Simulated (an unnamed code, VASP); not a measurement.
## Au in VASP and in the unnamed code

The input INCAR:

```
SYSTEM = Au
PREC = Accurate
ENCUT = 600
EDIFF = 1E-6
ISMEAR = 0
SIGMA = 0.1
LREAL = .FALSE.
LASPH = .TRUE.
NELM = 60
ALGO = Normal
ISIF = 3
LWAVE = .FALSE.
LCHARG = .FALSE.
GGA = PE
IBRION = 2
NSW = 80
EDIFFG = -0.05
```

KPOINTS

```
regular mesh
0
G
  10 10 10
  0 0 0
```

Contents of POSCAR:

```
Au
1.0
   -1.5055295854      1.5055295854      1.4076028036
    1.5055295854     -1.5055295854      1.4076028036
    1.5055295854      1.5055295854     -1.4076028036
Au
1
Direct
    0.0000000000      0.0000000000      0.0000000000
```

Input for the unnamed code:

```yaml
crystal:
  lattice:
    - [-1.5055295854, 1.5055295854, 1.4076028036]
    - [1.5055295854, -1.5055295854, 1.4076028036]
    - [1.5055295854, 1.5055295854, -1.4076028036]
  atoms:
    - { symbol: Au, position: [0.0, 0.0, 0.0] }
basis:
  ecutwfc: 420
kpoints:
  mp_grid: { grid: [10, 10, 10] }
hamiltonian:
  xc: pbe
scf:
  occupations: { method: gaussian, width: 0.1 }
output:
  forces: true
  stress: true
  eigenvalues: true
relax:
  adjacent_minimum: "off"
  f_tol: 0.05
  max_steps: 60
  cell: { stress_tol: 0.5 }
```

Alike in both runs: task relaxation of cell and atoms; functional PBE; k mesh 10 × 10 × 10; occupations gaussian, width 0.1 eV; no spin polarisation.

```csv
,VASP,unnamed code
version,VASP 6.6.1,unnamed code
potentials or method,"VASP PAW PBE potentials, release 64 (Au), cutoff 600 eV","scalar-relativistic, plane waves, PAW"
valence electrons in the cell,11,19
```

|  | VASP | unnamed code | unnamed code less VASP |
| --- | --- | --- | --- |
| gap on the k mesh at the Fermi level, each at its own relaxed structure (eV) | none | none | - |
| relaxed volume (Å³/atom) | 18.02 | 18.01 | -0.019 |
| relaxed cell length with the largest relative difference (Å) | 2.871 | 2.869 | -0.0024 |

A gap of «none» marks a metal or a gap that the smearing closes. VASP's potentials hold 11 valence electrons a cell and the unnamed code's 19, so a difference there can come from the potentials and not from the codes.

Neither program's run includes spin-orbit coupling. Noted on VASP's run: the volume moved by over 15 %.

Cost of the runs:

- unnamed code: 21 s of wall time on 1 thread (processor not recorded), started by `dft run input.yaml --threads 1 --pin off --max-ram 1331MiB --backend cpu --events-out ev --progress --plain --runs-dir out`.

Each time is that of a single run on a shared host, so it is rough. The unnamed code's time covers its whole relaxation, of 9 steps. The unnamed code was a development build.
